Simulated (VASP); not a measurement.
# CuI (F-43m) in VASP: a series of runs

Runs on CuI. Level: PBE. Tasks: single point.

All numbers are computed with VASP 6.6.1; they aren't measurements. Logs are shortened: lines on timing, memory, paths and dates and some standing lists are left out, and cuts for length are marked.

## 1. The cell of the first run

The structure is cubic, space group F-43m (No. 216). Conventional cell: a = 6.024 Å, b = 6.024 Å, c = 6.024 Å, α = 90.00°, β = 90.00°, γ = 90.00°. Cu (site symmetry -43m) has 4 I at 2.61 Å within 3.4 Å. I (site symmetry -43m) has 4 Cu at 2.61 Å within 3.4 Å.

## 2. Single point, PBE

The input, INCAR:

```
ALGO = Normal ; EDIFF = 1E-7
ENCUT = 520 ; GGA = PE
ISIF = 2 ; ISMEAR = 0
LASPH = T ; LCHARG = F
LREAL = F ; LWAVE = F
NBANDS = 16 ; NELM = 80
PREC = Accurate ; SIGMA = 0.01
```

The input, KPOINTS:

```
k-points
0
Gamma
  5 5 5
```

The input, POSCAR:

```
CuI
1.0
    0.0000000000      3.0120429050      3.0120429050
    3.0120429050      0.0000000000      3.0120429050
    3.0120429050      3.0120429050      0.0000000000
Cu I
1 1
Direct
    0.2500000000      0.2500000000      0.2500000000
    0.0000000000      0.0000000000      0.0000000000
```

Potentials or basis: VASP PAW PBE potentials, release 64 (Cu, I).

Launch:

```sh
$ cat potpaw_PBE.64/Cu/POTCAR potpaw_PBE.64/I/POTCAR > POTCAR
$ mpirun -np 1 vasp_std > vasp.out
```

OUTCAR:

```text
EDIFF = 1E-7
   ENCUT = 520
   GGA = PE
   ISIF = 2
   ISMEAR = 0
   LASPH = T
   LREAL = F
   NELM = 80
   PREC = Accurate

 ion  position               nearest neighbor table
   1  0.250  0.250  0.250-   2 2.61   2 2.61   2 2.61   2 2.61
   2  0.000  0.000  0.000-   1 2.61   1 2.61   1 2.61   1 2.61

  LATTYP: Found a face centered cubic cell.
 ALAT       =     6.0240858100

  Lattice vectors:

 A1 = (   0.0000000000,   3.0120429050,   3.0120429050)
 A2 = (   3.0120429050,   0.0000000000,   3.0120429050)
 A3 = (   3.0120429050,   3.0120429050,   0.0000000000)

Analysis of symmetry for initial positions (statically):
=====================================================================
 Subroutine PRICEL returns:
 Original cell was already a primitive cell.

 Routine SETGRP: Setting up the symmetry group for a
 face centered cubic supercell.

 Subroutine GETGRP returns: Found 24 space group operations
 (whereof 24 operations were pure point group operations)
 out of a pool of 48 trial point group operations.

The static configuration has the point symmetry T_d .

Analysis of symmetry for dynamics (positions and initial velocities):
=====================================================================
 Subroutine PRICEL returns:
 Original cell was already a primitive cell.

 Routine SETGRP: Setting up the symmetry group for a
 face centered cubic supercell.

 Subroutine GETGRP returns: Found 24 space group operations
 (whereof 24 operations were pure point group operations)
 out of a pool of 48 trial point group operations.

The dynamic configuration has the point symmetry T_d .

 Subroutine INISYM returns: Found 24 space group operations
 (whereof 24 operations are pure point group operations),
 and found     1 'primitive' translations

----------------------------------------------------------------------------------------

                                     Primitive cell

  volume of cell :      54.6529

  direct lattice vectors                    reciprocal lattice vectors
     0.000000000  3.012042905  3.012042905    -0.166000291  0.166000291  0.166000291
     3.012042905  0.000000000  3.012042905     0.166000291 -0.166000291  0.166000291
     3.012042905  3.012042905  0.000000000     0.166000291  0.166000291 -0.166000291

  length of vectors
     4.259671927  4.259671927  4.259671927     0.287520939  0.287520939  0.287520939
[... 63 lines left out ...]
   LASPH  =      T    aspherical Exc in radial PAW
   ENCUT  =  520.0 eV  38.22 Ry    6.18 a.u.   7.92  7.92  7.92*2*pi/ulx,y,z
   NELM   =     80;   NELMIN=  2; NELMDL= -5     # of ELM steps
   EDIFF  = 0.1E-06   stopping-criterion for ELM
   LREAL  =      F    real-space projection
   EDIFFG = 0.1E-05   stopping-criterion for IOM
   NSW    =      0    number of steps for IOM
   IBRION =     -1    ionic relax: 0-MD 1-quasi-New 2-CG
   NFREE  =      0    steps in history (QN), initial steepest desc. (CG)
   ISIF   =      2    stress and relaxation
   ISYM   =      2    0-nonsym 1-usesym 2-fastsym
   POTIM  = 0.5000    time-step for ionic-motion
   TEBEG  =    0.0;   TEEND  =   0.0 temperature during run
   PSTRESS=    0.0 pullay stress
   NELECT =      18.0000    total number of electrons
   NUPDOWN=      -1.0000    fix difference up-down
   EMIN   =  10.00;   EMAX   =-10.00  energy-range for DOS
   EFERMI =   0.00;   METHOD = LEGACY
   ISMEAR =     0;   SIGMA  =   0.01  broadening in eV -4-tet -1-fermi 0-gaus
   EFERMI_NEDOS =   21; number of points for ismear=-14 and -15
   IALGO  =     38    algorithm
   IMIX   =      4    mixing-type and parameters
     AMIX     =   0.40;   BMIX     =  1.00
     AMIX_MAG =   1.60;   BMIX_MAG =  1.00
  volume/ion in A,a.u.               =      27.33       184.41
  Fermi-wavevector in a.u.,A,eV,Ry     =   1.130562  2.136453 17.390575  1.278171
  Thomas-Fermi vector in A             =   2.267259
   LORBIT       =      0    0 simple, 1 ext, 2 COOP (PROOUT), +10 PAW based schemes
   GGA     = PE    functional components
   LHFCALC =     F    Hartree Fock is set to
   AEXX    =    0.0000 exact exchange contribution
   IVDW    =     0    specifies the selected vdW correction
   LEPSILON=     F    determine dielectric tensor
   LRPA    =     F    only Hartree local field effects (RPA)
 non-spin polarized calculation
 Gauss-broadening in eV      SIGMA  =   0.01
  energy-cutoff  :      520.00
  volume of cell :       54.65
 maximum number of plane-waves:      1480
   NGX = 15   NGY = 15   NGZ = 15

 number of electron      18.0000016 magnetization

 Free energy of the ion-electron system (eV)
  ---------------------------------------------------
  ext. energy  EPLUGINS =         0.00000000
  ---------------------------------------------------
  free energy    TOTEN  =        -5.54789409 eV

  energy without entropy =       -5.54789409  energy(sigma->0) =       -5.54789409

 E-fermi :   4.7433     XC(G=0):  -9.0241

 val. band max:        4.6454181264   @ k =   0.0000   0.0000   0.0000
 cond. band min:       5.8393746317   @ k =   0.0000   0.0000   0.0000
 fundamental gap:      1.1939565053
 Fermi energy:         4.7432976091

 k-point     1 :       0.0000    0.0000    0.0000
  band No.  band energies     occupation
      1      -9.4655      2.00000
      2       0.9189      2.00000
      3       0.9189      2.00000
      4       0.9189      2.00000
      5       2.7127      2.00000
      6       2.7127      2.00000
[... 167 lines left out ...]
      3       0.1925      2.00000
      4       0.8117      2.00000
      5       2.6577      2.00000
      6       2.6728      2.00000
[... 8 lines left out ...]
     15      15.3343      0.00000
     16      17.5916      0.00000

------------------------ aborting loop because EDIFF is reached ----------------------------------------

  FORCE on cell =-STRESS in cart. coord.  units (eV):
  Direction    XX          YY          ZZ          XY          YZ          ZX
  --------------------------------------------------------------------------------------
  -------------------------------------------------------------------------------------
  Total        0.4248942      0.4248942      0.4248942      0.0000000      0.0000000      0.0000000
  in kB       12.4559806     12.4559806     12.4559806      0.0000000      0.0000000      0.0000000
  external PRESSURE =      12.4559806 kB  Pullay stress =       0.0000000 kB

 VOLUME and BASIS-vectors are now :
 -----------------------------------------------------------------------------
  energy-cutoff  :      520.00
  volume of cell :       54.65
      direct lattice vectors                 reciprocal lattice vectors
     0.000000000  3.012042905  3.012042905    -0.166000291  0.166000291  0.166000291
     3.012042905  0.000000000  3.012042905     0.166000291 -0.166000291  0.166000291
     3.012042905  3.012042905  0.000000000     0.166000291  0.166000291 -0.166000291

 POSITION                                       TOTAL-FORCE (eV/Angst)
 -----------------------------------------------------------------------------------
      1.50602      1.50602      1.50602         0.000000      0.000000      0.000000
      0.00000      0.00000      0.00000        -0.000000     -0.000000     -0.000000
 -----------------------------------------------------------------------------------
    total drift:                                0.000001      0.000001      0.000001

  FREE ENERGIE OF THE ION-ELECTRON SYSTEM (eV)
  ---------------------------------------------------
  free  energy   TOTEN  =        -5.5478940903 eV

  energy  without entropy=       -5.5478940903  energy(sigma->0) =       -5.54789409
```

OSZICAR:

```text
N       E                     dE             d eps       ncg     rms          rms(c)
DAV:   1     0.958776188441E+02    0.95878E+02   -0.78040E+03   320   0.122E+03
DAV:   2     0.289212079810E+00   -0.95588E+02   -0.87721E+02   336   0.233E+02
DAV:   3    -0.561721842631E+01   -0.59064E+01   -0.58347E+01   440   0.620E+01
DAV:   4    -0.576744199315E+01   -0.15022E+00   -0.15016E+00   376   0.915E+00
DAV:   5    -0.577545284142E+01   -0.80108E-02   -0.80107E-02   496   0.242E+00    0.530E+00
DAV:   6    -0.569656865041E+01    0.78884E-01   -0.27007E+00   336   0.448E+01    0.346E+00
DAV:   7    -0.554869356511E+01    0.14788E+00   -0.64966E-01   352   0.267E+01    0.172E+00
DAV:   8    -0.555000614261E+01   -0.13126E-02   -0.36524E-02   504   0.263E+00    0.450E-01
DAV:   9    -0.554770680355E+01    0.22993E-02   -0.84195E-03   392   0.272E+00    0.148E-01
DAV:  10    -0.554789158158E+01   -0.18478E-03   -0.65142E-04   384   0.157E-01    0.375E-02
DAV:  11    -0.554789692299E+01   -0.53414E-05   -0.20091E-04   408   0.393E-01    0.333E-02
DAV:  12    -0.554789480358E+01    0.21194E-05   -0.14240E-05   512   0.694E-02    0.239E-02
DAV:  13    -0.554789356050E+01    0.12431E-05   -0.54047E-06   432   0.686E-02    0.493E-03
DAV:  14    -0.554789415058E+01   -0.59008E-06   -0.22469E-06   504   0.229E-02    0.446E-03
DAV:  15    -0.554789409026E+01    0.60327E-07   -0.45674E-08   288   0.195E-03
   1 F= -.55478941E+01 E0= -.55478941E+01  d E =-.334217E-45
```

Run time: 12 s. Hardware: 1 thread of Intel Xeon Platinum 8259CL at 2.50GHz (Skylake/Cascade Lake), shared host; peak memory 0.17 GiB.

Results:

| Quantity | Value |
| --- | --- |
| Free energy | -5.5479 eV |
| Pressure | 1.2 GPa |
| Band gap on the k mesh | 1.19 eV |

Caveat: spin-orbit coupling is left out, which moves the levels of the heavy elements.

(Continued in part 2 of 2.)
